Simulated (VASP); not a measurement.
Wanted: the native input for a VASP 6.6.1 run.

```
Task                               : single point
Functional                         : HSE06
Potentials or basis                : VASP PAW PBE potentials, release 64 (Si, S)
Cutoff                             : 400 eV
k mesh                             : 6 × 6 × 2
Occupations                        : gaussian, width 0.01 eV
Spin                               : no spin polarisation
Dipole correction                  : no
Grid for exact exchange (PRECFOCK) : Normal
Further INCAR settings             : ALGO = Normal; EDIFF = 1e-06; NBANDS = 15
Screening parameter                : 0.2079 1/Å
```

The system is SiS2.

```
CELL_PARAMETERS angstrom
3.28114 0.00000 0.00000
-1.64057 2.84155 0.00000
0.00000 0.00000 5.89254
ATOMIC_POSITIONS crystal
Si 0.00000 0.00000 0.00000
S 0.33333 0.66667 0.22289
S 0.66667 0.33333 0.77711
```

The input as run:

POSCAR

```
SiS2
1.0
    3.2811377203      0.0000000000      0.0000000000
   -1.6405688601      2.8415486191      0.0000000000
    0.0000000000      0.0000000000      5.8925371536
Si S
1 2
Direct
    0.0000000000      0.0000000000      0.0000000000
    0.3333333333      0.6666666667      0.2228893834
    0.6666666667      0.3333333333      0.7771106166
```

INCAR.step1

```
PREC = Accurate ; ENCUT = 400
EDIFF = 1E-5 ; ISMEAR = 0
SIGMA = 0.01 ; LREAL = F
LASPH = T ; NELM = 120
ALGO = Normal ; ISIF = 2
LWAVE = T ; LCHARG = F
GGA = PE ; NBANDS = 15
GGA_COMPAT = F
```

INCAR.step2

```
PREC = Accurate ; ENCUT = 400
EDIFF = 1E-6 ; ISMEAR = 0
SIGMA = 0.01 ; LREAL = F
LASPH = T ; NELM = 120
ALGO = Normal ; ISIF = 2
LWAVE = F ; LCHARG = F
GGA = PE ; LHFCALC = T
HFSCREEN = 0.2079 ; PRECFOCK = Normal
ISTART = 1 ; NBANDS = 15
GGA_COMPAT = F
```

KPOINTS

```
Automatic mesh
0
Gamma
  6 6 2
```

Potentials or basis: VASP PAW PBE potentials, release 64 (Si, S).

Launch:

```sh
$ cat potpaw_PBE.64/Si/POTCAR potpaw_PBE.64/S/POTCAR > POTCAR
$ cp INCAR.step1 INCAR
$ mpirun -np 1 vasp_std > vasp.out
$ cp INCAR.step2 INCAR
$ mpirun -np 1 vasp_std > vasp.out
```

It gave:

- Pressure: -1.1 GPa
- Largest force: 0.332 eV/Å
- Band gap on the k mesh: 2.24 eV, indirect (least direct gap 2.85 eV)

Caveat: the k points lie up to 0.53 Å⁻¹ apart; the PAW data sets were made with another functional, which shifts forces and pressure a little; this functional lacks dispersion, which binds the layers, so the pressure and a relaxed spacing across them are unreliable.

Run time: 8.4 min on 1 thread of Intel(R) Xeon(R) Platinum 8259CL CPU @ 2.50GHz (Skylake/Cascade Lake), on a shared host, peak memory 0.25 GiB.
